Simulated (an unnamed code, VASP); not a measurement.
# Two plane-wave programs on LaPPd3

```
CELL_PARAMETERS angstrom
-4.55706 4.55706 4.55706
4.55706 -4.55706 4.55706
4.55706 4.55706 -4.55706
ATOMIC_POSITIONS crystal
La 0.00000 0.00000 0.00000
La 0.00000 0.50000 0.50000
La 0.50000 0.00000 0.50000
La 0.50000 0.50000 0.00000
Pd 0.31704 0.31704 0.54009
Pd 0.68296 0.22305 0.00000
Pd 0.77695 0.77695 0.45991
Pd 0.22305 0.68296 0.00000
Pd 0.54009 0.31704 0.31704
Pd 0.00000 0.68296 0.22305
Pd 0.45991 0.77695 0.77695
Pd 0.00000 0.22305 0.68296
Pd 0.31704 0.54009 0.31704
Pd 0.22305 0.00000 0.68296
Pd 0.77695 0.45991 0.77695
Pd 0.68296 0.00000 0.22305
P 0.62023 0.62023 0.62023
P 0.37977 0.00000 0.00000
P 0.00000 0.00000 0.37977
P 0.00000 0.37977 0.00000
```

Alike in both runs: functional PBE; k mesh 6 × 6 × 6; occupations gaussian, width 0.1 eV; no spin polarisation.

The unnamed code relaxed the structure, and its values are those at the end. VASP's run is a single point on that final structure, the one shown.

```csv
,VASP,unnamed code
version,VASP 6.6.1,unnamed code
potentials or method,"VASP PAW PBE potentials, release 64 (La, Pd, P)","scalar-relativistic, plane waves, PAW"
plane-wave cutoff (eV),520,420
valence electrons in the cell,184,280
```

|  | VASP | unnamed code | unnamed code less VASP |
| --- | --- | --- | --- |
| gap on the k mesh at the Fermi level (eV) | none | none | - |
| pressure (GPa) | -0.1 | 0.0 | +0.13 |

A gap of «none» marks a metal or a gap that the smearing closes. VASP's potentials hold 184 valence electrons a cell and the unnamed code's 280, so a difference there can come from the potentials and not from the codes.

Neither program's run includes spin-orbit coupling.

How long it took:

- unnamed code: 210 s of wall time on 8 threads of an Intel Xeon at 2.5 GHz (Skylake/Cascade Lake), started by `dft run input.yaml --threads 8 --pin off --max-ram 22528MiB --backend cpu --events-out ev --progress --plain --runs-dir out`.

Each run was timed once on a shared host, so it is rough. The unnamed code's time covers its whole relaxation, of 7 steps. The unnamed code was a development build.
